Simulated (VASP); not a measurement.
Crystal: LaNbO.

```
La Nb O
1.0
     3.85027    0.00000    0.00000
     0.00000    3.85027    0.00000
     0.00000    0.00000    4.33123
La Nb O
1 1 1
Direct
  0.00000 0.00000 0.00000
  0.50000 0.50000 0.00000
  0.00000 0.00000 0.50000
```

The cell was generated, and may not be a known phase.

| Property | Result |
| --- | --- |
| Program | VASP 6.6.1 |
| Task | relaxation of cell and atoms |
| Functional | PBE |
| Potentials or basis | VASP PAW PBE potentials, release 64 (La, Nb_sv, O) |
| Cutoff | 600 eV |
| k mesh | 5 × 5 × 5 |
| Occupations | gaussian, width 0.2 eV |
| Spin | no spin polarisation |

At the start: pressure 13.0 GPa; volume 21.40 Å³/atom.

Task: Where does the relaxation end?

Result: Over 9 steps the energy falls by 290.2 meV/atom and the volume is 30.34 Å³/atom (+41.8 %); space group P4/mmm (No. 123, to 0.1 Å) before and after.

Step by step:
```tsv
step	energy change (eV)	largest force (eV/Å)	pressure (GPa)	volume (Å³)
1	0.0000	0.0000	13.00	64.21
2	-0.5732	0.0000	-0.83	81.70
3	-0.5732	0.0000	-1.03	82.25
4	-0.8229	0.0000	0.82	85.16
5	-0.8469	0.0000	1.82	86.19
6	-0.8686	0.0000	-0.01	91.96
7	-0.8692	0.0000	0.25	91.07
8	-0.8698	0.0000	-0.19	90.99
9	-0.8706	0.0000	0.00	91.03
```

Final structure:
```xyz
3
Lattice="4.5993 0.0000 0.0000 0.0000 4.5993 0.0000 0.0000 0.0000 4.3030" Properties=species:S:1:pos:R:3 pbc="T T T"
La    4.5993    0.0000    0.0000
Nb    2.2997    2.2997    0.0000
O     0.0000    0.0000    2.1515
```

Caveat: the volume moved by over 15 % at a fixed basis, so the end points are rough.

The PBE cell relaxation behind this (3 atoms in its input) took 6.5 min (wall time) on one MPI rank of Intel Xeon (Emerald Rapids). Launch command: `mpirun -np 1 vasp_std > vasp.out`. The host was shared with other jobs.
